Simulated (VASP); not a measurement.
# Al3VN4 in VASP: single point with PBE

Aim: the single point of Al3VN4 with PBE.

Program: VASP 6.6.1. These are calculated values, not measurements. Logs are shortened: lines on timing, memory, paths and dates and some standing lists are left out, and cuts for length are marked.

**1. The cell of the first run**

The typed cell holds 8 atoms: a = 2.879 Å, b = 5.059 Å, c = 5.059 Å, α = 109.70°, β = 90.00°, γ = 90.00°.

**2. Single point, PBE, collinear spin, ferromagnetic start**

INCAR reads:

```
SYSTEM = Al3VN4
  ALGO = Normal
  EDIFF = 1E-7
  ENCUT = 520
  GGA = PE
  ISIF = 2
  ISMEAR = 0
  ISPIN = 2
  LASPH = .True.
  LCHARG = .False.
  LMAXMIX = 4
  LORBIT = 11
  LREAL = .False.
  LWAVE = .False.
  MAGMOM = 0 0 0 1.45 0 0 0 0
  NBANDS = 35
  NELM = 150
  PREC = Accurate
  SIGMA = 0.2
```

KPOINTS reads:

```
k-points
0
Gamma
  8 4 4
  0 0 0
```

POSCAR reads:

```
Al3VN4
1.0
    0.0000062788     -0.0000018816      2.8794044645
    2.9123772077     -4.1363981907      0.0000354061
    2.9126600944      4.1365489880     -0.0000126547
Al V N
3 1 4
Direct
    0.5000045038      0.0000001074      0.4999996295
    0.4999955072      0.4999988458      0.0000037258
    0.0000054521      0.5000000981      0.5000005735
   -0.0000007678     -0.0000013957      0.9999991128
    0.9999958774      0.7452795392      0.2547153919
    0.5000039164      0.7414485280      0.7414396213
    0.4999926357      0.2585533921      0.2585597960
    0.0000028753      0.2547208850      0.7452821491
```

Potentials or basis: VASP PAW PBE potentials, release 64 (Al, V_sv, N).

The run is started by

```
$ cat potpaw_PBE.64/Al/POTCAR potpaw_PBE.64/V_sv/POTCAR potpaw_PBE.64/N/POTCAR > POTCAR
$ mpirun -np 1 vasp_std > vasp.out
```

OUTCAR:

```text
SYSTEM = Al3VN4
   EDIFF = 1E-7
   ENCUT = 520
   GGA = PE
   ISIF = 2
   ISMEAR = 0
   ISPIN = 2
   LASPH = .True.
   LORBIT = 11
   LREAL = .False.
   NELM = 150
   PREC = Accurate

 ion  position               nearest neighbor table
   1  0.500  0.000  0.500-   5 2.05   8 2.05   8 2.05   5 2.05   6 2.07   7 2.07   3 2.91   3 2.91
                             3 2.91   3 2.91   4 2.91   4 2.91   4 2.91   4 2.91   2 2.91   2 2.91
   2  0.500  0.500  0.000-   5 2.05   5 2.05   8 2.05   8 2.05   7 2.07   6 2.07   4 2.91   4 2.91
                             4 2.91   4 2.91   3 2.91   3 2.91   3 2.91   3 2.91   1 2.91   1 2.91
   3  0.000  0.500  0.500-   7 2.01   6 2.01   6 2.01   7 2.01   8 2.03   5 2.03   1 2.91   1 2.91
                             1 2.91   1 2.91   2 2.91   2 2.91   2 2.91   2 2.91   4 2.91   4 2.91
   4  1.000  1.000  1.000-   6 2.08   6 2.08   7 2.08   7 2.08   5 2.11   8 2.11   2 2.91   2 2.91
                             2 2.91   2 2.91   1 2.91   1 2.91   1 2.91   1 2.91   3 2.91   3 2.91
   5  1.000  0.745  0.255-   3 2.03   2 2.05   1 2.05   2 2.05   1 2.05   4 2.11
   6  0.500  0.741  0.741-   3 2.01   3 2.01   1 2.07   2 2.07   4 2.08   4 2.08
   7  0.500  0.259  0.259-   3 2.01   3 2.01   1 2.07   2 2.07   4 2.08   4 2.08
   8  0.000  0.255  0.745-   3 2.03   2 2.05   1 2.05   1 2.05   2 2.05   4 2.11

  LATTYP: Found a simple monoclinic cell.
 ALAT       =     5.0591131986
 B/A-ratio  =     0.5691520137
 C/A-ratio  =     1.1513949334
 COS(beta)  =    -0.5757465914

  Lattice vectors:

 A1 = (   2.9126600944,   4.1365489880,  -0.0000126547)
 A2 = (  -0.0000062788,   0.0000018816,  -2.8794044645)
 A3 = (  -5.8250373021,  -0.0001507973,  -0.0000227514)

Analysis of symmetry for initial positions (statically):
=====================================================================
 Subroutine PRICEL returns:
 Original cell was already a primitive cell.

 Routine SETGRP: Setting up the symmetry group for a
 simple monoclinic supercell.

 Subroutine GETGRP returns: Found  1 space group operations
 (whereof  1 operations were pure point group operations)
 out of a pool of  4 trial point group operations.

The static configuration has the point symmetry C_1 .

Analysis of symmetry for dynamics (positions and initial velocities):
=====================================================================
 Subroutine PRICEL returns:
 Original cell was already a primitive cell.

 Routine SETGRP: Setting up the symmetry group for a
 simple monoclinic supercell.

 Subroutine GETGRP returns: Found  1 space group operations
 (whereof  1 operations were pure point group operations)
[... 173 lines left out ...]
  free energy    TOTEN  =       -62.20411330 eV

  energy without entropy =      -62.15149533  energy(sigma->0) =      -62.17780431

 E-fermi :  11.2499     XC(G=0): -12.4478

 val. band max:       11.2430515608   @ k =   0.0000  -0.0000   0.5000
 cond. band min:      11.2543285076   @ k =   0.0000   0.2500   0.0000
 fundamental gap:      0.0112769468
 Fermi energy:        11.2499495105

 spin component 1

 k-point     1 :       0.0000    0.0000    0.0000
  band No.  band energies     occupation
      1     -54.2723      1.00000
      2     -28.1786      1.00000
      3     -28.1568      1.00000
      4     -28.0296      1.00000
      5      -7.4311      1.00000
      6      -4.4977      1.00000
[... 853 lines left out ...]
     32      19.7811      0.00000
     33      19.9837      0.00000

 [... further k-points ...]

 spin component 2

 k-point     1 :       0.0000    0.0000    0.0000
  band No.  band energies     occupation
      1     -52.6657      1.00000
      2     -26.6937      1.00000
      3     -26.5387      1.00000
      4     -26.3722      1.00000
      5      -7.3726      1.00000
      6      -4.4682      1.00000
[... 853 lines left out ...]
     32      19.9014      0.00000
     33      20.1211      0.00000

 [... further k-points ...]

 [bands above 33 left out]

------------------------ aborting loop because EDIFF is reached ----------------------------------------

  FORCE on cell =-STRESS in cart. coord.  units (eV):
  Direction    XX          YY          ZZ          XY          YZ          ZX
  --------------------------------------------------------------------------------------
  -------------------------------------------------------------------------------------
  Total       -0.0008011      0.0046650      0.0122110     -0.0059815      0.0006139     -0.0002466
  in kB       -0.0184993      0.1077292      0.2819873     -0.1381302      0.0141771     -0.0056939
  external PRESSURE =       0.1237391 kB  Pullay stress =       0.0000000 kB

 VOLUME and BASIS-vectors are now :
 -----------------------------------------------------------------------------
  energy-cutoff  :      520.00
  volume of cell :       69.38
      direct lattice vectors                 reciprocal lattice vectors
     0.000006279 -0.000001882  2.879404464    -0.000001357  0.000002018  0.347294037
     2.912377208 -4.136398191  0.000035406     0.171675850 -0.120881778 -0.000000453
     2.912660094  4.136548988 -0.000012655     0.171669591  0.120870038 -0.000000295

 POSITION                                       TOTAL-FORCE (eV/Angst)
 -----------------------------------------------------------------------------------
      1.45633      2.06827      1.43971         0.000077     -0.000017     -0.000094
      1.45620     -2.06818      1.43971        -0.000165     -0.000217      0.000094
      2.91252      0.00008      0.00003         0.000040      0.000054     -0.000191
      5.82504      0.00015      2.87943         0.000042     -0.000101     -0.000026
      2.91244     -2.02913      2.87942         0.000135      0.025457      0.000082
      4.31894      0.00007      1.43973        -0.034626      0.000154     -0.000100
      1.50610      0.00006      1.43969         0.034535     -0.000071      0.000295
      2.91260      2.02927      0.00001        -0.000038     -0.025257     -0.000059
 -----------------------------------------------------------------------------------
    total drift:                               -0.000000     -0.000000     -0.000000

  FREE ENERGIE OF THE ION-ELECTRON SYSTEM (eV)
  ---------------------------------------------------
  free  energy   TOTEN  =       -62.2041133044 eV

  energy  without entropy=      -62.1514953252  energy(sigma->0) =      -62.17780431

 total charge

# of ion       s       p       d       tot
------------------------------------------
    1        0.313   0.376   0.000   0.689
    2        0.313   0.376   0.000   0.689
    3        0.316   0.398   0.000   0.715
    4        2.243   6.270   3.092  11.605
    5        1.222   2.602   0.000   3.824
    6        1.228   2.591   0.000   3.819
    7        1.228   2.591   0.000   3.819
    8        1.222   2.602   0.000   3.824
--------------------------------------------------
tot          8.085  17.808   3.092  28.985

 magnetization (x)

# of ion       s       p       d       tot
------------------------------------------
    1        0.006  -0.000   0.000   0.006
    2        0.006  -0.000   0.000   0.006
    3        0.001  -0.004   0.000  -0.004
    4        0.014   0.015   1.570   1.600
    5       -0.000   0.003   0.000   0.003
    6       -0.001   0.005   0.000   0.004
    7       -0.001   0.005   0.000   0.004
    8       -0.000   0.003   0.000   0.003
--------------------------------------------------
tot          0.024   0.026   1.570   1.620
```

OSZICAR:

```text
N       E                     dE             d eps       ncg     rms          rms(c)
DAV:   1     0.304761282672E+03    0.30476E+03   -0.19840E+04  9520   0.118E+03
[... 11 lines left out ...]
DAV:  13    -0.622041065386E+02    0.33503E-03   -0.37030E-03 12022   0.443E-01    0.104E-01
DAV:  14    -0.622040979917E+02    0.85469E-05   -0.28235E-04 11037   0.123E-01    0.648E-02
DAV:  15    -0.622041184394E+02   -0.20448E-04   -0.96569E-05 11484   0.623E-02    0.371E-02
DAV:  16    -0.622041147359E+02    0.37036E-05   -0.16513E-05 11517   0.304E-02    0.142E-02
DAV:  17    -0.622041140047E+02    0.73119E-06   -0.21797E-06 11939   0.109E-02    0.836E-03
DAV:  18    -0.622041133642E+02    0.64048E-06   -0.22220E-06 11254   0.109E-02    0.343E-03
DAV:  19    -0.622041133044E+02    0.59819E-07   -0.24578E-07  9441   0.344E-03
   1 F= -.62204113E+02 E0= -.62177804E+02  d E =-.526180E-01  mag=     1.8389
```

stdout:

```text
POSCAR found type information on POSCAR AlV N
 POSCAR found :  3 types and       8 ions
 scaLAPACK will be used
 LDA part: xc-table for (Slater+PW92), standard interpolation
 POSCAR, INCAR and KPOINTS ok, starting setup
 FFT: planning ... GRIDC
 FFT: planning ... GRID_SOFT
 FFT: planning ... GRID
 WAVECAR not read
 entering main loop
```

Wall time 12 min (1 thread of Intel Xeon 8481C, shared host); peak memory 0.38 GiB.

Results:

| Item | Value |
| --- | --- |
| Free energy | -62.2041 eV |
| Pressure | 0.0 GPa |
| Largest force | 0.035 eV/Å |
| Net moment | 1.84 μB per cell |
| Site moments | Al +0.01, -0.00 (each value once); V +1.60; N +0.00 μB |
| Valence electrons inside the program's atomic spheres | Al 0.69, 0.71 (each value once); V 11.61; N 3.82 |

Forces on the atoms (eV/Å):
```
Al   0.000  0.000  0.000
Al   0.000  0.000  0.000
Al   0.000  0.000  0.000
V    0.000  0.000  0.000
N    0.000  0.025  0.000
N   -0.035  0.000  0.000
N    0.035  0.000  0.000
N    0.000 -0.025  0.000
```

Levels at points of the mesh, in eV from the Fermi level:
Spin up:
| k point | band 18 | band 19 | band 20 | band 21 | band 22 | band 23 | band 24 | band 25 | band 26 | band 27 |
| --- | --- | --- | --- | --- | --- | --- | --- | --- | --- | --- |
| (0.00, 0.00, 0.00) | -1.81 | -1.78 | -1.73 | -1.72 | -0.07 | -0.01 | 2.54 | 2.80 | 3.07 | 4.38 |
| (0.50, 0.00, 0.00) | -4.67 | -4.37 | -2.84 | -0.39 | 0.10 | 0.91 | 1.53 | 3.76 | 5.66 | 6.25 |
| (0.00, 0.50, 0.00) | -3.16 | -2.35 | -2.27 | -0.89 | -0.01 | 0.05 | 2.31 | 2.84 | 4.53 | 5.11 |
| (0.50, 0.50, 0.00) | -4.23 | -3.29 | -2.96 | -0.68 | -0.59 | 0.99 | 2.53 | 2.82 | 4.25 | 5.35 |
| (0.00, 0.00, 0.50) | -3.16 | -2.35 | -2.27 | -0.89 | -0.01 | 0.05 | 2.31 | 2.84 | 4.53 | 5.11 |
| (0.50, 0.00, 0.50) | -4.23 | -3.29 | -2.96 | -0.68 | -0.59 | 0.99 | 2.53 | 2.82 | 4.25 | 5.35 |
| (0.00, 0.50, 0.50) | -3.15 | -2.94 | -2.50 | -1.63 | 0.10 | 0.68 | 1.85 | 2.54 | 5.38 | 5.74 |
| (0.50, 0.50, 0.50) | -3.75 | -3.31 | -3.09 | -1.39 | -1.25 | 0.84 | 2.21 | 3.26 | 3.84 | 4.20 |
Spin down:
```tsv
k point	band 16	band 17	band 18	band 19	band 20	band 21	band 22	band 23	band 24	band 25
(0.00, 0.00, 0.00)	-2.95	-2.90	-1.79	-1.72	-1.71	-0.59	1.78	1.89	2.85	3.21
(0.50, 0.00, 0.00)	-5.58	-4.87	-4.49	-4.15	-2.79	1.50	1.78	2.09	2.51	4.46
(0.00, 0.50, 0.00)	-3.23	-3.07	-2.90	-2.33	-2.26	0.34	1.67	1.95	3.00	3.44
(0.50, 0.50, 0.00)	-4.62	-4.52	-4.12	-3.22	-2.92	0.90	1.10	2.47	3.24	3.56
(0.00, 0.00, 0.50)	-3.23	-3.07	-2.90	-2.33	-2.26	0.34	1.67	1.95	3.00	3.44
(0.50, 0.00, 0.50)	-4.62	-4.52	-4.12	-3.22	-2.92	0.90	1.10	2.47	3.24	3.56
(0.00, 0.50, 0.50)	-3.63	-3.43	-3.13	-2.91	-2.46	-0.38	2.07	2.34	2.47	3.22
(0.50, 0.50, 0.50)	-4.11	-4.09	-3.72	-3.05	-2.95	0.07	0.12	2.26	2.32	3.90
```

With open d or f shells a metallic result of PBE can be an artefact of self-interaction; +U or a hybrid may open a gap.
